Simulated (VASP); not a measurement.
# PdAu3 (Pm-3m) in VASP: a series of runs

PdAu3 is run at these levels: LDA; tasks: relaxation of cell and atoms, single point.

All numbers are computed with VASP 6.6.1; they aren't measurements. Logs are shortened: lines on timing, memory, paths and dates and some standing lists are left out, and cuts for length are marked.

**1. The cell of the first run**

Symmetry: Pm-3m, No. 221, cubic system. Conventional cell: a = 4.440 Å, b = 4.440 Å, c = 4.440 Å, α = 90.00°, β = 90.00°, γ = 90.00°. Pd (site symmetry m-3m) has 6 Au at 2.22 Å within 2.9 Å. Au (site symmetry 4/mmm) has 2 Pd at 2.22 Å within 2.9 Å.

**2. Relaxation of cell and atoms, LDA**

INCAR reads:

```
PREC = Accurate
ENCUT = 500
EDIFF = 1E-7
ISMEAR = 1
SIGMA = 0.1
LREAL = F
LASPH = T
NELM = 120
ALGO = Normal
ISIF = 3
LWAVE = F
LCHARG = F
GGA = CA
IBRION = 2
NSW = 80
EDIFFG = -0.01
GGA_COMPAT = F
NELMIN = 4
```

KPOINTS reads:

```
regular mesh
0
Gamma
  5 5 5
```

POSCAR reads:

```
PdAu3
1.0
    4.4400000000      0.0000000000      0.0000000000
    0.0000000000      4.4400000000      0.0000000000
    0.0000000000      0.0000000000      4.4400000000
Pd Au
1 3
Direct
    0.0000000000      0.0000000000      0.0000000000
    0.5000000000      0.0000000000      0.0000000000
    0.0000000000      0.0000000000      0.5000000000
    0.0000000000      0.5000000000      0.0000000000
```

Potentials or basis: VASP PAW LDA potentials, release 64 (Pd, Au).

Run with:

```sh
cat potpaw_LDA.64/Pd/POTCAR potpaw_LDA.64/Au/POTCAR > POTCAR
mpirun -np 1 vasp_std > vasp.out
```

OUTCAR:

```text
PREC = Accurate
   ENCUT = 500
   EDIFF = 1E-7
   ISMEAR = 1
   LREAL = F
   LASPH = T
   NELM = 120
   ISIF = 3
   GGA = CA
   IBRION = 2
   NSW = 80
   EDIFFG = -0.01
   NELMIN = 4

 ion  position               nearest neighbor table
   1  0.000  0.000  0.000-   2 2.22   3 2.22   4 2.22   3 2.22   4 2.22   2 2.22
   2  0.500  0.000  0.000-   1 2.22   1 2.22   4 3.14   3 3.14   4 3.14   3 3.14   3 3.14   4 3.14
                             3 3.14   4 3.14
   3  0.000  0.000  0.500-   1 2.22   1 2.22   4 3.14   2 3.14   2 3.14   4 3.14   4 3.14   4 3.14
                             2 3.14   2 3.14
   4  0.000  0.500  0.000-   1 2.22   1 2.22   3 3.14   3 3.14   2 3.14   2 3.14   3 3.14   3 3.14
                             2 3.14   2 3.14

  LATTYP: Found a simple cubic cell.
 ALAT       =     4.4400000000

  Lattice vectors:

 A1 = (   4.4400000000,   0.0000000000,   0.0000000000)
 A2 = (   0.0000000000,   4.4400000000,   0.0000000000)
 A3 = (   0.0000000000,   0.0000000000,   4.4400000000)

Analysis of symmetry for initial positions (statically):
=====================================================================
 Subroutine PRICEL returns:
 Original cell was already a primitive cell.

 Routine SETGRP: Setting up the symmetry group for a
 simple cubic supercell.

 Subroutine GETGRP returns: Found 48 space group operations
 (whereof 48 operations were pure point group operations)
 out of a pool of 48 trial point group operations.

The static configuration has the point symmetry O_h .

Analysis of symmetry for dynamics (positions and initial velocities):
=====================================================================
 Subroutine PRICEL returns:
 Original cell was already a primitive cell.

 Routine SETGRP: Setting up the symmetry group for a
 simple cubic supercell.

 Subroutine GETGRP returns: Found 48 space group operations
 (whereof 48 operations were pure point group operations)
 out of a pool of 48 trial point group operations.

The dynamic configuration has the point symmetry O_h .

 Subroutine INISYM returns: Found 48 space group operations
 (whereof 48 operations are pure point group operations),
 and found     1 'primitive' translations

----------------------------------------------------------------------------------------

                                     Primitive cell

  volume of cell :      87.5284

  direct lattice vectors                    reciprocal lattice vectors
     4.440000000  0.000000000  0.000000000     0.225225225  0.000000000  0.000000000
     0.000000000  4.440000000  0.000000000     0.000000000  0.225225225  0.000000000
     0.000000000  0.000000000  4.440000000     0.000000000  0.000000000  0.225225225

  length of vectors
     4.440000000  4.440000000  4.440000000     0.225225225  0.225225225  0.225225225

  position of ions in fractional coordinates (direct lattice)
     0.000000000  0.000000000  0.000000000
     0.500000000  0.000000000  0.000000000
     0.000000000  0.000000000  0.500000000
     0.000000000  0.500000000  0.000000000

  ion indices of the primitive-cell ions
   primitive index   ion index
                 1           1
                 2           2
                 3           3
                 4           4

----------------------------------------------------------------------------------------

 KPOINTS: regular mesh

Automatic generation of k-mesh.
 Grid dimensions read from file:
 generate k-points for:    5    5    5

 Generating k-lattice:

  Cartesian coordinates                     Fractional coordinates (reciprocal lattice)
     0.045045045  0.000000000  0.000000000     0.200000000  0.000000000  0.000000000
     0.000000000  0.045045045  0.000000000     0.000000000  0.200000000  0.000000000
     0.000000000  0.000000000  0.045045045     0.000000000  0.000000000  0.200000000

  Length of vectors
     0.045045045  0.045045045  0.045045045

  Shift w.r.t. Gamma in fractional coordinates (k-lattice)
     0.000000000  0.000000000  0.000000000

 Subroutine IBZKPT returns following result:
 ===========================================

 Found     10 irreducible k-points:

 Following reciprocal coordinates:
            Coordinates               Weight
  0.000000  0.000000  0.000000      1.000000
  0.200000  0.000000  0.000000      6.000000
  0.400000  0.000000  0.000000      6.000000
  0.200000  0.200000  0.000000     12.000000
  0.400000  0.200000  0.000000     24.000000
  0.400000  0.400000  0.000000     12.000000
  0.200000  0.200000  0.200000      8.000000
  0.400000  0.200000  0.200000     24.000000
  0.400000  0.400000  0.200000     24.000000
  0.400000  0.400000  0.400000      8.000000
   k-points           NKPTS =     10   k-points in BZ     NKDIM =     10   number of bands    NBANDS=     25
   number of dos      NEDOS =    301   number of ions     NIONS =      4
   total plane-waves  NPLWV =  32768
   dimension x,y,z NGX =    32 NGY =   32 NGZ =   32
   dimension x,y,z NGXF=    64 NGYF=   64 NGZF=   64
   ions per type =               1   3
   NGX,Y,Z   is equivalent  to a cutoff of  11.98, 11.98, 11.98 a.u.
   NGXF,Y,Z  is equivalent  to a cutoff of  23.96, 23.96, 23.96 a.u.
 SYSTEM =  unknown system
   PREC   = accura    normal or accurate (medium, high low for compatibility)
   ISTART =      0    job   : 0-new  1-cont  2-samecut
   ICHARG =      2    charge: 1-file 2-atom 10-const
   ISPIN  =      1    spin polarized calculation?
   LNONCOLLINEAR =      F non collinear calculations
   LSORBIT =      F    spin-orbit coupling
   LASPH  =      T    aspherical Exc in radial PAW
   ENCUT  =  500.0 eV  36.75 Ry    6.06 a.u.   8.10  8.10  8.10*2*pi/ulx,y,z
   NELM   =    120;   NELMIN=  4; NELMDL= -5     # of ELM steps
   EDIFF  = 0.1E-06   stopping-criterion for ELM
   LREAL  =      F    real-space projection
   EDIFFG = -.1E-01   stopping-criterion for IOM
   NSW    =     80    number of steps for IOM
   IBRION =      2    ionic relax: 0-MD 1-quasi-New 2-CG
   NFREE  =      1    steps in history (QN), initial steepest desc. (CG)
   ISIF   =      3    stress and relaxation
   ISYM   =      2    0-nonsym 1-usesym 2-fastsym
   POTIM  = 0.5000    time-step for ionic-motion
   TEBEG  =    0.0;   TEEND  =   0.0 temperature during run
   PSTRESS=    0.0 pullay stress
   NELECT =      43.0000    total number of electrons
   NUPDOWN=      -1.0000    fix difference up-down
   EMIN   =  10.00;   EMAX   =-10.00  energy-range for DOS
   EFERMI =   0.00;   METHOD = LEGACY
   ISMEAR =     1;   SIGMA  =   0.10  broadening in eV -4-tet -1-fermi 0-gaus
   EFERMI_NEDOS =   21; number of points for ismear=-14 and -15
   IALGO  =     38    algorithm
   IMIX   =      4    mixing-type and parameters
     AMIX     =   0.40;   BMIX     =  1.00
     AMIX_MAG =   1.60;   BMIX_MAG =  1.00
  volume/ion in A,a.u.               =      21.88       147.67
  Fermi-wavevector in a.u.,A,eV,Ry     =   1.291759  2.441070 22.703228  1.668640
  Thomas-Fermi vector in A             =   2.423509
   LORBIT       =      0    0 simple, 1 ext, 2 COOP (PROOUT), +10 PAW based schemes
   GGA     = CA    functional components
   LHFCALC =     F    Hartree Fock is set to
   AEXX    =    0.0000 exact exchange contribution
   IVDW    =     0    specifies the selected vdW correction
   LEPSILON=     F    determine dielectric tensor
   LRPA    =     F    only Hartree local field effects (RPA)
 conjugate gradient relaxation of ions
 non-spin polarized calculation
 Methfessel and Paxton  Order N= 1 SIGMA  =   0.10
  energy-cutoff  :      500.00
  volume of cell :       87.53
 maximum number of plane-waves:      2257
   NGX = 17   NGY = 17   NGZ = 17

--------------------------------------- Ionic step        1  -------------------------------------------

 number of electron      43.0000006 magnetization

 Free energy of the ion-electron system (eV)
  ---------------------------------------------------
  ext. energy  EPLUGINS =         0.00000000
  ---------------------------------------------------
  free energy    TOTEN  =       -10.72914977 eV

  energy without entropy =      -10.72452458  energy(sigma->0) =      -10.72760804

 E-fermi :   5.3227     XC(G=0): -10.8695

 val. band max:        5.1293455980   @ k =   0.2000   0.2000   0.0000
 cond. band min:       5.3297605198   @ k =   0.4000   0.0000   0.0000
 fundamental gap:      0.2004149217
 Fermi energy:         5.3227075818

 k-point     1 :       0.0000    0.0000    0.0000
  band No.  band energies     occupation
      1      -3.1399      2.00000
      2      -3.0865      2.00000
      3      -3.0865      2.00000
      4      -2.2460      2.00000
      5      -2.2460      2.00000
      6      -2.2460      2.00000
[... 692 lines left out ...]
 POSITION                                       TOTAL-FORCE (eV/Angst)
 -----------------------------------------------------------------------------------
      0.00000      0.00000      0.00000         0.000000      0.000000      0.000000
      2.48165      0.00000     -0.00000         0.000000      0.000000      0.000000
     -0.00000      0.00000      2.48165        -0.000000      0.000000      0.000000
     -0.00000      2.48165      0.00000        -0.000000      0.000000      0.000000
 -----------------------------------------------------------------------------------
    total drift:                                0.000000      0.000000     -0.000000

  FREE ENERGIE OF THE ION-ELECTRON SYSTEM (eV)
  ---------------------------------------------------
  free  energy   TOTEN  =       -14.2254023664 eV

  energy  without entropy=      -14.2277726400  energy(sigma->0) =      -14.22619246

--------------------------------------- Ionic step        5  -------------------------------------------

 number of electron      42.9999986 magnetization

 Free energy of the ion-electron system (eV)
  ---------------------------------------------------
  ext. energy  EPLUGINS =         0.00000000
  ---------------------------------------------------
  free energy    TOTEN  =       -14.23142827 eV

  energy without entropy =      -14.23411093  energy(sigma->0) =      -14.23232249

 E-fermi :   1.6241     XC(G=0):  -9.2822

 val. band max:        1.5982332422   @ k =   0.4000   0.0000   0.0000
 cond. band min:       1.6316567675   @ k =   0.4000   0.0000   0.0000
 fundamental gap:      0.0334235254
 Fermi energy:         1.6240513586

 k-point     1 :       0.0000    0.0000    0.0000
  band No.  band energies     occupation
      1      -4.4493      2.00000
      2      -3.8057      2.00000
      3      -3.8057      2.00000
      4      -3.0117      2.00000
      5      -3.0117      2.00000
      6      -3.0117      2.00000
[... 291 lines left out ...]
 POSITION                                       TOTAL-FORCE (eV/Angst)
 -----------------------------------------------------------------------------------
      0.00000      0.00000      0.00000         0.000000      0.000000      0.000000
      2.46804      0.00000     -0.00000         0.000000      0.000000      0.000000
     -0.00000      0.00000      2.46804        -0.000000      0.000000      0.000000
     -0.00000      2.46804      0.00000        -0.000000      0.000000      0.000000
 -----------------------------------------------------------------------------------
    total drift:                                0.000000      0.000000     -0.000000

  FREE ENERGIE OF THE ION-ELECTRON SYSTEM (eV)
  ---------------------------------------------------
  free  energy   TOTEN  =       -14.2314282718 eV

  energy  without entropy=      -14.2341109261  energy(sigma->0) =      -14.23232249

 reached required accuracy - stopping structural energy minimisation
```

It took 60 s on 1 thread of Intel Xeon 8481C, shared host; peak memory 0.17 GiB.

Results:

```
Free energy                           : -14.2314 eV
Relaxed volume                        : 30.07 Å³/atom
Relaxed cell                          : a = 4.936 Å, b = 4.936 Å, c = 4.936 Å, α = 90.00°, β = 90.00°, γ = 90.00°
Space group after relaxing (to 0.1 Å) : Pm-3m (No. 221)
Energy gained by relaxing             : 875.6 meV/atom
Ionic steps                           : 5
Pressure after relaxing               : 0.0 GPa
Band gap on the k mesh                : zero (an odd number of electrons rules out a gap without spin polarisation)
```

The path:
```
step  energy change (eV)  largest force (eV/Å)  pressure (GPa)  volume (Å³)
   1              0.0000                0.0000           47.02        87.53
   2             -0.0950                0.0000           -8.07       196.68
   3             -3.4712                0.0000           -2.15       124.80
   4             -3.4963                0.0000           -0.99       122.27
   5             -3.5023                0.0000            0.04       120.27
```

Final structure:
```xyz
4
Lattice="4.9361 0.0000 0.0000 0.0000 4.9361 0.0000 0.0000 0.0000 4.9361" Properties=species:S:1:pos:R:3 pbc="T T T"
Pd    0.0000    0.0000    0.0000
Au    2.4680    0.0000    0.0000
Au    0.0000    0.0000    2.4680
Au    0.0000    2.4680    0.0000
```

Caveat: the volume moved by over 15 % at a fixed basis, so the end points are rough; spin-orbit coupling is left out, which moves the levels of the heavy elements.

**3. Single point, LDA**

This run uses another cell than the first one, of 15.88 Å³/atom.

INCAR reads:

```
SYSTEM = PdAu3
PREC = Accurate ; ENCUT = 500
EDIFF = 1E-6 ; ISMEAR = 1
SIGMA = 0.1 ; LREAL = .False.
LASPH = .True. ; NELM = 120
ALGO = Normal ; ISIF = 2
LWAVE = .False. ; LCHARG = .False.
GGA = CA ; NBANDS = 30
GGA_COMPAT = .False.
```

KPOINTS reads:

```
regular mesh
0
Gamma
  5 5 5
  0 0 0
```

POSCAR reads:

```
PdAu3
1.0
    3.9900095230      0.0000000000      0.0000000000
    0.0000000000      3.9900095230      0.0000000000
    0.0000000000      0.0000000000      3.9900095230
Pd Au
1 3
Direct
    0.0000000000      0.0000000000      0.0000000000
    0.0000000000      0.5000000000      0.5000000000
    0.5000000000      0.0000000000      0.5000000000
    0.5000000000      0.5000000000      0.0000000000
```

Potentials or basis: VASP PAW LDA potentials, release 64 (Pd, Au).

Run with:

```sh
cat potpaw_LDA.64/Pd/POTCAR potpaw_LDA.64/Au/POTCAR > POTCAR
mpirun -np 1 vasp_std > vasp.out
```

Run time: 14 s. Hardware: 1 thread of Intel Xeon 8481C, shared host; peak memory 0.15 GiB.

Results (log left out):

| Property | Result |
| --- | --- |
| Free energy | -20.2045 eV |
| Pressure | 0.6 GPa |
| Band gap on the k mesh | zero (an odd number of electrons rules out a gap without spin polarisation) |

Levels at points of the mesh, in eV from the Fermi level:
```tsv
k point	band 18	band 19	band 20	band 21	band 22	band 23	band 24	band 25
(0.00, 0.00, 0.00)	-1.13	-0.63	-0.63	-0.63	1.26	1.26	1.26	6.45
```

Caveat: spin-orbit coupling is left out, which moves the levels of the heavy elements.

(Continued in part 2 of 2.)

The gap in the log of VASP goes by the Fermi energy; the results here count the filled bands.